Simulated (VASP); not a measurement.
# Dy3GaS2 (P-3m1) in VASP: further runs

The runs below take Dy3GaS2 through single point, with PBE.

Program: VASP 6.6.1. These are calculated values, not measurements. Logs are shortened: lines on timing, memory, paths and dates and some standing lists are left out, and cuts for length are marked.

## (1) The cell of the first run

It takes space group P-3m1 (No. 164, trigonal). Conventional cell: a = 3.883 Å, b = 3.883 Å, c = 10.268 Å, α = 90.00°, β = 90.00°, γ = 120.00°. Dy (site symmetry 3m) has 3 S at 2.77 Å and 3 Ga at 2.94 Å within 3.7 Å. Dy (site symmetry -3m) has 6 S at 2.76 Å within 3.6 Å. Within 3.9 Å of Ga (site symmetry -3m) lie 6 Dy at 2.94 Å and 6 Ga at 3.88 Å. Within 3.6 Å of S (site symmetry 3m) lie 6 Dy at 2.76 to 2.77 Å.

The cell was built from a structure type or drawn by symmetry, and may not be a known phase.

## (2) Single point, PBE

Input file INCAR:

```
SYSTEM = Dy3GaS2
ALGO     = Normal         ! electronic algorithm
EDIFF    = 1E-6           ! SCF threshold, eV
ENCUT    = 500            ! plane-wave cutoff, eV
GGA      = PE             ! functional
GGA_COMPAT= .FALSE.      
ISIF     = 2              ! what is computed and relaxed
ISMEAR   = 0              ! smearing method
LASPH    = .TRUE.         ! aspherical terms in the spheres
LCHARG   = .FALSE.        ! write CHGCAR
LMAXMIX  = 6              ! l up to which the mixer works
LREAL    = .FALSE.        ! projectors in reciprocal space
LWAVE    = .FALSE.        ! write WAVECAR
NBANDS   = 35             ! bands
NELM     = 200            ! most SCF steps
PREC     = Accurate       ! precision mode
SIGMA    = 0.1            ! smearing width, eV
```

Input file KPOINTS:

```
k-points
0
G
  6 6 2
  0 0 0
```

Input file POSCAR:

```
Dy3GaS2
1.0
    3.8834979487      0.0000000000      0.0000000000
   -1.9417489744      3.3632078791      0.0000000000
    0.0000000000      0.0000000000     10.2679599768
Dy Ga S
3 1 2
Direct
    0.6666666667      0.3333333333      0.6851391557
    0.3333333333      0.6666666667      0.3148608443
    0.0000000000      0.0000000000      0.0000000000
    0.0000000000      0.0000000000      0.5000000000
    0.6666666667      0.3333333333      0.1559350686
    0.3333333333      0.6666666667      0.8440649314
```

Potentials or basis: VASP PAW PBE potentials, release 64 (Dy_3, Ga_d, S), 4f in core.

On the command line:

```bash
> cat potpaw_PBE.64/Dy_3/POTCAR potpaw_PBE.64/Ga_d/POTCAR potpaw_PBE.64/S/POTCAR > POTCAR
> mpirun -np 1 vasp_std > vasp.out
```

OUTCAR:

```text
SYSTEM = Dy3GaS2
   EDIFF = 1E-6
   ENCUT = 500
   GGA = PE
   ISIF = 2
   ISMEAR = 0
   LASPH = .TRUE.
   LREAL = .FALSE.
   NELM = 200
   PREC = Accurate

 ion  position               nearest neighbor table
   1  0.667  0.333  0.685-   6 2.77   6 2.77   6 2.77   4 2.94   4 2.94   4 2.94
   2  0.333  0.667  0.315-   5 2.77   5 2.77   5 2.77   4 2.94   4 2.94   4 2.94
   3  0.000  0.000  0.000-   5 2.76   6 2.76   5 2.76   6 2.76   5 2.76   6 2.76
   4  0.000  0.000  0.500-   1 2.94   2 2.94   1 2.94   2 2.94   1 2.94   2 2.94
   5  0.667  0.333  0.156-   3 2.76   3 2.76   3 2.76   2 2.77   2 2.77   2 2.77
   6  0.333  0.667  0.844-   3 2.76   3 2.76   3 2.76   1 2.77   1 2.77   1 2.77

  LATTYP: Found a hexagonal cell.
 ALAT       =     3.8834979487
 C/A-ratio  =     2.6439977856

  Lattice vectors:

 A1 = (   3.8834979487,   0.0000000000,   0.0000000000)
 A2 = (  -1.9417489744,   3.3632078791,   0.0000000000)
 A3 = (   0.0000000000,   0.0000000000,  10.2679599768)

Analysis of symmetry for initial positions (statically):
=====================================================================
 Subroutine PRICEL returns:
 Original cell was already a primitive cell.

 Routine SETGRP: Setting up the symmetry group for a
 hexagonal supercell.

 Subroutine GETGRP returns: Found 12 space group operations
 (whereof 12 operations were pure point group operations)
 out of a pool of 24 trial point group operations.

The static configuration has the point symmetry D_3d.

Analysis of symmetry for dynamics (positions and initial velocities):
=====================================================================
 Subroutine PRICEL returns:
 Original cell was already a primitive cell.

 Routine SETGRP: Setting up the symmetry group for a
 hexagonal supercell.

 Subroutine GETGRP returns: Found 12 space group operations
 (whereof 12 operations were pure point group operations)
 out of a pool of 24 trial point group operations.

The dynamic configuration has the point symmetry D_3d.

 Subroutine INISYM returns: Found 12 space group operations
 (whereof 12 operations are pure point group operations),
 and found     1 'primitive' translations

----------------------------------------------------------------------------------------

                                     Primitive cell

  volume of cell :     134.1099

  direct lattice vectors                    reciprocal lattice vectors
     3.883497949  0.000000000  0.000000000     0.257499814  0.148667587  0.000000000
    -1.941748974  3.363207879  0.000000000     0.000000000  0.297335174  0.000000000
     0.000000000  0.000000000 10.267959977     0.000000000  0.000000000  0.097390329

  length of vectors
     3.883497949  3.883497949 10.267959977     0.297335174  0.297335174  0.097390329

  position of ions in fractional coordinates (direct lattice)
     0.666666667  0.333333333  0.685139156
     0.333333333  0.666666667  0.314860844
     0.000000000  0.000000000  0.000000000
     0.000000000  0.000000000  0.500000000
     0.666666667  0.333333333  0.155935069
     0.333333333  0.666666667  0.844064931

  ion indices of the primitive-cell ions
   primitive index   ion index
                 1           1
                 2           2
                 3           3
                 4           4
                 5           5
                 6           6

----------------------------------------------------------------------------------------

 KPOINTS: k-points

Automatic generation of k-mesh.
 Grid dimensions read from file:
 generate k-points for:    6    6    2

 Generating k-lattice:

  Cartesian coordinates                     Fractional coordinates (reciprocal lattice)
     0.042916636  0.024777931  0.000000000     0.166666667 -0.000000000  0.000000000
     0.000000000  0.049555862  0.000000000     0.000000000  0.166666667  0.000000000
     0.000000000  0.000000000  0.048695164     0.000000000  0.000000000  0.500000000

  Length of vectors
     0.049555862  0.049555862  0.048695164

  Shift w.r.t. Gamma in fractional coordinates (k-lattice)
     0.000000000  0.000000000  0.000000000

 Subroutine IBZKPT returns following result:
 ===========================================

 Found     14 irreducible k-points:

 Following reciprocal coordinates:
            Coordinates               Weight
  0.000000  0.000000  0.000000      1.000000
  0.166667  0.000000  0.000000      6.000000
  0.333333 -0.000000  0.000000      6.000000
  0.500000  0.000000  0.000000      3.000000
  0.166667  0.166667  0.000000      6.000000
  0.333333  0.166667  0.000000     12.000000
  0.333333  0.333333  0.000000      2.000000
  0.000000  0.000000  0.500000      1.000000
  0.166667  0.000000  0.500000      6.000000
  0.333333 -0.000000  0.500000      6.000000
  0.500000  0.000000  0.500000      3.000000
  0.166667  0.166667  0.500000      6.000000
  0.333333  0.166667  0.500000     12.000000
  0.333333  0.333333  0.500000      2.000000
   k-points           NKPTS =     14   k-points in BZ     NKDIM =     14   number of bands    NBANDS=     35
   number of dos      NEDOS =    301   number of ions     NIONS =      6
   total plane-waves  NPLWV =  62720
   dimension x,y,z NGX =    28 NGY =   28 NGZ =   80
   dimension x,y,z NGXF=    56 NGYF=   56 NGZF=  160
   ions per type =               3   1   2
   NGX,Y,Z   is equivalent  to a cutoff of  11.99, 11.99, 12.95 a.u.
   NGXF,Y,Z  is equivalent  to a cutoff of  23.97, 23.97, 25.91 a.u.
 SYSTEM =  Dy3GaS2
   PREC   = accura    normal or accurate (medium, high low for compatibility)
   ISTART =      0    job   : 0-new  1-cont  2-samecut
   ICHARG =      2    charge: 1-file 2-atom 10-const
   ISPIN  =      1    spin polarized calculation?
   LNONCOLLINEAR =      F non collinear calculations
   LSORBIT =      F    spin-orbit coupling
   LASPH  =      T    aspherical Exc in radial PAW
   ENCUT  =  500.0 eV  36.75 Ry    6.06 a.u.   7.08  7.08 18.72*2*pi/ulx,y,z
   NELM   =    200;   NELMIN=  2; NELMDL= -5     # of ELM steps
   EDIFF  = 0.1E-05   stopping-criterion for ELM
   LREAL  =      F    real-space projection
   EDIFFG = 0.1E-04   stopping-criterion for IOM
   NSW    =      0    number of steps for IOM
   IBRION =     -1    ionic relax: 0-MD 1-quasi-New 2-CG
   NFREE  =      0    steps in history (QN), initial steepest desc. (CG)
   ISIF   =      2    stress and relaxation
   ISYM   =      2    0-nonsym 1-usesym 2-fastsym
   POTIM  = 0.5000    time-step for ionic-motion
   TEBEG  =    0.0;   TEEND  =   0.0 temperature during run
   PSTRESS=    0.0 pullay stress
   NELECT =      52.0000    total number of electrons
   NUPDOWN=      -1.0000    fix difference up-down
   EMIN   =  10.00;   EMAX   =-10.00  energy-range for DOS
   EFERMI =   0.00;   METHOD = LEGACY
   ISMEAR =     0;   SIGMA  =   0.10  broadening in eV -4-tet -1-fermi 0-gaus
   EFERMI_NEDOS =   21; number of points for ismear=-14 and -15
   IALGO  =     38    algorithm
   IMIX   =      4    mixing-type and parameters
     AMIX     =   0.40;   BMIX     =  1.00
     AMIX_MAG =   1.60;   BMIX_MAG =  1.00
  volume/ion in A,a.u.               =      22.35       150.84
  Fermi-wavevector in a.u.,A,eV,Ry     =   1.193774  2.255907 19.389629  1.425098
  Thomas-Fermi vector in A             =   2.329781
   LORBIT       =      0    0 simple, 1 ext, 2 COOP (PROOUT), +10 PAW based schemes
   GGA     = PE    functional components
   LHFCALC =     F    Hartree Fock is set to
   AEXX    =    0.0000 exact exchange contribution
   IVDW    =     0    specifies the selected vdW correction
   LEPSILON=     F    determine dielectric tensor
   LRPA    =     F    only Hartree local field effects (RPA)
 non-spin polarized calculation
 Gauss-broadening in eV      SIGMA  =   0.10
  energy-cutoff  :      500.00
  volume of cell :      134.11
 maximum number of plane-waves:      3447
   NGX = 15   NGY = 15   NGZ = 37

 number of electron      52.0000015 magnetization

 Free energy of the ion-electron system (eV)
  ---------------------------------------------------
  ext. energy  EPLUGINS =         0.00000000
  ---------------------------------------------------
  free energy    TOTEN  =       -33.87325863 eV

  energy without entropy =      -33.86057079  energy(sigma->0) =      -33.86691471

 E-fermi :   5.4774     XC(G=0): -10.5032

 val. band max:        5.4479854627   @ k =   0.0000   0.0000   0.0000
 cond. band min:       5.5549285775   @ k =   0.3333   0.1667   0.0000
 fundamental gap:      0.1069431147
 Fermi energy:         5.4773708074

 k-point     1 :       0.0000    0.0000    0.0000
  band No.  band energies     occupation
      1     -18.8681      2.00000
      2     -18.6496      2.00000
      3     -18.6496      2.00000
      4     -18.2453      2.00000
      5     -18.1569      2.00000
      6     -17.9745      2.00000
[... 27 lines left out ...]
     34       7.8014      0.00000
     35       7.8028      0.00000

 k-point     2 :       0.1667    0.0000    0.0000
  band No.  band energies     occupation
      1     -18.8428      2.00000
      2     -18.7330      2.00000
      3     -18.6660      2.00000
      4     -18.2216      2.00000
      5     -18.1545      2.00000
      6     -18.0396      2.00000
[... 27 lines left out ...]
     34       7.9581      0.00000
     35       8.4474      0.00000

 k-point     3 :       0.3333   -0.0000    0.0000
  band No.  band energies     occupation
      1     -18.8916      2.00000
      2     -18.7892      2.00000
      3     -18.6986      2.00000
      4     -18.1866      2.00000
      5     -18.1789      2.00000
      6     -18.1637      2.00000
[... 27 lines left out ...]
     34       8.5662      0.00000
     35       9.0910      0.00000
[... 343 lines left out ...]
 k-point    13 :       0.3333    0.1667    0.5000
  band No.  band energies     occupation
      1     -18.9247      2.00000
      2     -18.7671      2.00000
      3     -18.7547      2.00000
      4     -18.2072      2.00000
      5     -18.2008      2.00000
      6     -18.1574      2.00000
[... 27 lines left out ...]
     34       8.7870      0.00000
     35       9.2662      0.00000

 k-point    14 :       0.3333    0.3333    0.5000
  band No.  band energies     occupation
      1     -18.8655      2.00000
      2     -18.8655      2.00000
      3     -18.7498      2.00000
      4     -18.1710      2.00000
      5     -18.1710      2.00000
      6     -18.1413      2.00000
[... 27 lines left out ...]
     34       9.0793      0.00000
     35       9.1391      0.00000

------------------------ aborting loop because EDIFF is reached ----------------------------------------

  FORCE on cell =-STRESS in cart. coord.  units (eV):
  Direction    XX          YY          ZZ          XY          YZ          ZX
  --------------------------------------------------------------------------------------
  -------------------------------------------------------------------------------------
  Total        0.3475898      0.3475898      0.2924253     -0.0000000      0.0000000      0.0000000
  in kB        4.1525664      4.1525664      3.4935305     -0.0000000      0.0000000      0.0000000
  external PRESSURE =       3.9328878 kB  Pullay stress =       0.0000000 kB

 VOLUME and BASIS-vectors are now :
 -----------------------------------------------------------------------------
  energy-cutoff  :      500.00
  volume of cell :      134.11
      direct lattice vectors                 reciprocal lattice vectors
     3.883497949  0.000000000  0.000000000     0.257499814  0.148667587  0.000000000
    -1.941748974  3.363207879  0.000000000     0.000000000  0.297335174  0.000000000
     0.000000000  0.000000000 10.267959977     0.000000000  0.000000000  0.097390329

 POSITION                                       TOTAL-FORCE (eV/Angst)
 -----------------------------------------------------------------------------------
      1.94175      1.12107      7.03498         0.000000      0.000000     -0.028916
     -0.00000      2.24214      3.23298        -0.000000     -0.000000      0.028916
      0.00000      0.00000      0.00000        -0.000000      0.000000      0.000000
      0.00000      0.00000      5.13398        -0.000000      0.000000      0.000000
      1.94175      1.12107      1.60114         0.000000     -0.000000      0.000978
     -0.00000      2.24214      8.66682        -0.000000      0.000000     -0.000978
 -----------------------------------------------------------------------------------
    total drift:                               -0.000000     -0.000000      0.000000

  FREE ENERGIE OF THE ION-ELECTRON SYSTEM (eV)
  ---------------------------------------------------
  free  energy   TOTEN  =       -33.8732586326 eV

  energy  without entropy=      -33.8605707893  energy(sigma->0) =      -33.86691471
```

Run time: 58 s. Hardware: 1 thread of Intel Xeon Platinum 8488C (Sapphire Rapids), shared host; peak memory 0.26 GiB.

Results:

```yaml
Free_energy: -33.8733 eV
Pressure: 0.4 GPa
Largest_force: 0.029 eV/Å
Band_gap_on_the_k_mesh: zero (bands 26 and 27 overlap by 0.63 eV)
```

Forces on the atoms (eV/Å):
```
Dy   0.000  0.000 -0.029
Dy   0.000  0.000  0.029
Dy   0.000  0.000  0.000
Ga   0.000  0.000  0.000
S    0.000  0.000  0.001
S    0.000  0.000 -0.001
```

Caveat: spin-orbit coupling is left out, which moves the levels of the heavy elements; the 4f electrons are frozen in the core, so they carry no moment and show no levels; the run has no spin polarisation. With open d or f shells a metallic result of PBE can be an artefact of self-interaction; +U or a hybrid may open a gap.

(Part 1 of 2 ends here.)
